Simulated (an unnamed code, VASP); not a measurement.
# Be2TeI: VASP beside the unnamed code

```
Be Te I
1.0
     3.44065   -1.98806    0.00000
     3.44065    1.98806    0.00000
    -0.08361    0.00000    7.47400
Be Te I
2 1 1
Cartesian
  4.5759 0.0000 0.2914
  4.4988 0.0000 5.6394
  6.8704 0.0000 0.7745
  2.2056 0.0000 4.5058
```

Change from the starting cell: the structure that the rattled cell fell into.

Alike in both runs: task relaxation of cell and atoms; functional PBE; k mesh 14 × 14 × 6; occupations gaussian, width 0.1 eV; no spin polarisation.

|  | VASP | unnamed code |
| --- | --- | --- |
| version | VASP 6.6.1 | unnamed code |
| potentials or method | VASP PAW PBE potentials, release 64 (Be, Te, I) | scalar-relativistic, plane waves, PAW |
| plane-wave cutoff (eV) | 600 | 420 |
| valence electrons in the cell | 17 | 37 |

|  | VASP | unnamed code | unnamed code less VASP |
| --- | --- | --- | --- |
| gap on the k mesh at the Fermi level, each at its own relaxed structure (eV) | none | none | - |
| relaxed volume (Å³/atom) | 25.96 | 26.07 | +0.113 |
| relaxed length of the cell vector where the two differ most in proportion (Å) | 7.582 | 7.623 | +0.0409 |

A gap of «none» marks a metal or a gap that the smearing closes. VASP's potentials hold 17 valence electrons a cell and the unnamed code's 37, so a difference there can come from the potentials and not from the codes.

Neither program's run includes spin-orbit coupling.

How long it took:

|  | VASP | unnamed code |
| --- | --- | --- |
| wall time | not given | 217 s |
| run on | 1 core | 1 thread |
| processor | virtual AMD Turin | AMD EPYC 9R45 (Zen 5) |
| launch command | `mpirun -np 1 vasp_std > vasp.out` | `dft run input.yaml --threads 1 --pin off --max-ram 2048MiB --backend cpu --events-out ev --progress --plain --runs-dir out` |

Each time is that of a single run on a shared host, so it is rough. The unnamed code's time covers its whole relaxation, of 6 steps. The unnamed code was a development build.
